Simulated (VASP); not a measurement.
Input of a VASP 6.6.1 run:

Contents of INCAR:

```
SYSTEM = MoS2
PREC = Accurate ; ENCUT = 500
EDIFF = 1E-6 ; ISMEAR = -1
SIGMA = 0.1 ; LREAL = .False.
LASPH = .True. ; NELM = 120
ALGO = Normal ; ISIF = 2
LWAVE = .False. ; LCHARG = .True.
GGA = PS ; LELF = .True.
LVHAR = .True. ; NBANDS = 20
GGA_COMPAT = .False.
```

KPOINTS

```
regular mesh
0
Gamma
  10 10 5
  0 0 0
```

The input POSCAR:

```
MoS2
1.0
    3.2058030714      0.0000000000      0.0000000000
   -1.6029015357      2.7763069005      0.0000000000
    0.0000000000      0.0000000000      6.2701065500
Mo S
1 2
Direct
    0.0000000000      0.0000000000      0.5000000000
    0.3333333333      0.6666666667      0.2553193200
    0.6666666667      0.3333333333      0.7446806800
```

Potentials or basis: VASP PAW PBE potentials, release 64 (Mo_sv, S).

Command:

```console
$ cat potpaw_PBE.64/Mo_sv/POTCAR potpaw_PBE.64/S/POTCAR > POTCAR
$ mpirun -np 1 vasp_std > vasp.out
```

Problem. Predict the band gap on the k mesh.

Solution. Zero (bands 13 and 14 overlap by 0.76 eV).

Problem. Predict the pressure.

Solution. -0.6 GPa.

Problem. Predict the largest force.

Solution. 0.350 eV/Å.

Forces in eV/Å, atoms in the order of the input:
```
Mo   0.000  0.000  0.000
S    0.000  0.000 -0.350
S    0.000  0.000  0.350
```

Caveat: the PAW data sets were made with another functional, which shifts forces and pressure a little; this functional lacks dispersion, which binds layers or chains, so the pressure and a relaxed spacing across them are unreliable.

The PBEsol single point behind this (3 atoms in its input) took 36 s on one MPI rank of Intel Xeon 8481C. The host was shared with other jobs.
